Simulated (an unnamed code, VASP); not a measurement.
One calculation of BeAl2, two programs

INCAR

```
SYSTEM = BeAl2
  ALGO = Fast
  EDIFF = 1E-6
  EDIFFG = -0.04
  ENCUT = 600
  GGA = PE
  IBRION = 2
  ISIF = 3
  ISMEAR = 0
  LASPH = .TRUE.
  LCHARG = .FALSE.
  LREAL = .FALSE.
  LWAVE = .FALSE.
  NELM = 80
  NSW = 90
  PREC = Accurate
  SIGMA = 0.1
```

The input KPOINTS:

```
k-points
0
G
  6 6 4
  0 0 0
```

POSCAR

```
BeAl2
1.0
    5.3696683710      0.0000000000      0.0000000000
   -2.6848341856      4.6502692193      0.0000000000
    0.0000000000      0.0000000000      5.8956790346
Be Al
3 6
Direct
    0.5000000000      0.0000000000      0.0000000000
    0.5000000000      0.5000000000      0.3333333333
    0.0000000000      0.5000000000      0.6666666667
    0.2110000000      0.4220000000      0.5000000000
    0.7890000000      0.2110000000      0.8333333333
    0.5780000000      0.7890000000      0.1666666667
    0.7890000000      0.5780000000      0.5000000000
    0.2110000000      0.7890000000      0.8333333333
    0.4220000000      0.2110000000      0.1666666667
```

Input for the unnamed code:

```yaml
crystal:
  lattice:
    - [5.369668371, 0.0, 0.0]
    - [-2.6848341856, 4.6502692193, 0.0]
    - [0.0, 0.0, 5.8956790346]
  atoms:
    - { symbol: Be, position: [0.5, 0.0, 0.0] }
    - { symbol: Be, position: [0.5, 0.5, 0.3333333333] }
    - { symbol: Be, position: [0.0, 0.5, 0.6666666667] }
    - { symbol: Al, position: [0.211, 0.422, 0.5] }
    - { symbol: Al, position: [0.789, 0.211, 0.8333333333] }
    - { symbol: Al, position: [0.578, 0.789, 0.1666666667] }
    - { symbol: Al, position: [0.789, 0.578, 0.5] }
    - { symbol: Al, position: [0.211, 0.789, 0.8333333333] }
    - { symbol: Al, position: [0.422, 0.211, 0.1666666667] }
basis:
  ecutwfc: 420
kpoints:
  mp_grid: { grid: [6, 6, 4] }
hamiltonian:
  xc: pbe
scf:
  occupations: { method: gaussian, width: 0.1 }
  lower_state_search: "off"
output:
  forces: true
  stress: true
  eigenvalues: true
relax:
  adjacent_minimum: "off"
  f_tol: 0.04
  max_steps: 70
  cell: { stress_tol: 0.4 }
```

Alike in both runs: task relaxation of cell and atoms; functional PBE; k mesh 6 × 6 × 4; occupations gaussian, width 0.1 eV; no spin polarisation.

|  | VASP | unnamed code |
| --- | --- | --- |
| version | VASP 6.6.1 | unnamed code |
| potentials or method | VASP PAW PBE potentials, release 64 (Be, Al), cutoff 600 eV | scalar-relativistic, plane waves, PAW |
| valence electrons in the cell | 24 | 24 |

```csv
,VASP,unnamed code,unnamed code less VASP
"gap on the k mesh at the Fermi level, each at its own relaxed structure (eV)",none,none,-
relaxed volume (Å³/atom),36.18,24.64,-11.540
relaxed cell length with the largest relative difference (Å),7.725,6.660,-1.0649
```

A gap of «none» marks a metal or a gap that the smearing closes. One of these differences is far larger than is usual between the two programs; its cause wasn't traced.

Noted on VASP's run: the volume moved by over 15 %.

Time and hardware:

|  | unnamed code | VASP |
| --- | --- | --- |
| wall time | 34 s | not given |
| run on | 1 thread | 1 core |
| processor | AMD EPYC 9R45 (Zen 5) | Intel Xeon 6975P-C (Granite Rapids) |
| launch command | `dft run input.yaml --threads 1 --pin off --max-ram 2560MiB --backend cpu --events-out ev --progress --plain --runs-dir out` | `mpirun -np 1 vasp_std > vasp.out` |

Each time is that of a single run on a host shared with other jobs, which can slow it. The unnamed code's time covers its whole relaxation, of 14 steps. The unnamed code was a development build.
